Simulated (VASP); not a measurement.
Wanted: the native input for a VASP 6.6.1 run.

| Property | Result |
| --- | --- |
| Task | single point |
| Functional | PBE |
| Potentials or basis | VASP PAW PBE potentials, release 64 (Se) |
| Cutoff | 520 eV |
| k mesh | 12 × 12 × 16 |
| Occupations | gaussian, width 0.1 eV |
| Spin | no spin polarisation |
| Dipole correction | no |
| Further INCAR settings | ALGO = Normal; EDIFF = 1e-06; NBANDS = 16 |

The structure of Se lies in POSCAR:

```
Se
1.0
    5.6340564680      0.0000000000      0.0000000000
   -2.8170282340      4.8792360276      0.0000000000
    0.0000000000      0.0000000000      2.8246418291
Se
3
Direct
    0.5000000000      0.0000000000      0.5000000000
    0.0000000000      0.5000000000      0.5000000000
    0.5000000000      0.5000000000      0.5000000000
```

The cell was generated, and may not be a known phase.

The input as run:

INCAR

```
PREC = Accurate
ENCUT = 520
EDIFF = 1E-6
ISMEAR = 0
SIGMA = 0.1
LREAL = False
LASPH = True
NELM = 80
ALGO = Normal
ISIF = 2
LWAVE = False
LCHARG = True
GGA = PE
LELF = True
LVHAR = True
NBANDS = 16
```

KPOINTS

```
regular mesh
0
Gamma
  12 12 16
```

Potentials or basis: VASP PAW PBE potentials, release 64 (Se).

The run is started by

```sh
$ cat potpaw_PBE.64/Se/POTCAR > POTCAR
$ mpirun -np 1 vasp_std > vasp.out
```

It gave:

| Quantity | Value |
| --- | --- |
| Pressure | 0.0 GPa |
| Band gap on the k mesh | zero (bands 9 and 10 overlap by 4.02 eV) |

Wall time 100 s on 1 thread of Intel(R) Xeon(R) 6975P-C (Granite Rapids), with other jobs on the host, peak memory 0.3 GiB.
